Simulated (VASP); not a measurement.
Wanted: the native input for a VASP 6.6.1 run.

```
Task                   : single point
Functional             : PBE
Potentials or basis    : VASP PAW PBE potentials, release 64 (Sc_sv, Al)
Cutoff                 : 520 eV
k mesh                 : 6 × 6 × 2
Occupations            : gaussian, width 0.1 eV
Spin                   : no spin polarisation
Dipole correction      : no
Further INCAR settings : ALGO = Fast; EDIFF = 1e-07; NBANDS = 34
```

The structure of Sc2Al lies in POSCAR:

```
Sc2Al
1.0
    2.9532787700      0.0000000000      0.0000000000
   -1.4766393800      2.5576144400      0.0000000000
    0.0000000000      0.0000000000     13.9085531100
Sc Al
4 2
Direct
    0.3333333300      0.6666666700      0.5000000000
    0.6666666700      0.3333333300      0.0000000000
    0.6666666700      0.3333333300      0.3333333300
    0.6666666700      0.3333333300      0.6666666700
    0.3333333300      0.6666666700      0.8333333300
    0.3333333300      0.6666666700      0.1666666700
```

One way to write it, as run:

INCAR

```
PREC = Accurate ; ENCUT = 520
EDIFF = 1E-7 ; ISMEAR = 0
SIGMA = 0.1 ; LREAL = F
LASPH = T ; NELM = 60
ALGO = Fast ; ISIF = 2
LWAVE = F ; LCHARG = F
GGA = PE ; NBANDS = 34
```

KPOINTS

```
Automatic mesh
0
Gamma
  6 6 2
```

Potentials or basis: VASP PAW PBE potentials, release 64 (Sc_sv, Al).

Launch:

```bash
$ cat potpaw_PBE.64/Sc_sv/POTCAR potpaw_PBE.64/Al/POTCAR > POTCAR
$ mpirun -np 1 vasp_std > vasp.out
```

It gave:

| Item | Value |
| --- | --- |
| Pressure | 20.1 GPa |
| Largest force | 0.873 eV/Å |
| Band gap on the k mesh | zero (band 25 reaches 7.58 eV, above the bottom of band 26 at 5.84 eV) |

Caveat: the k points lie up to 0.41 Å⁻¹ apart.

It took 3.6 min on 1 thread of AMD EPYC 7R13 Processor (Zen 3) (shared host), peak memory 0.21 GiB.
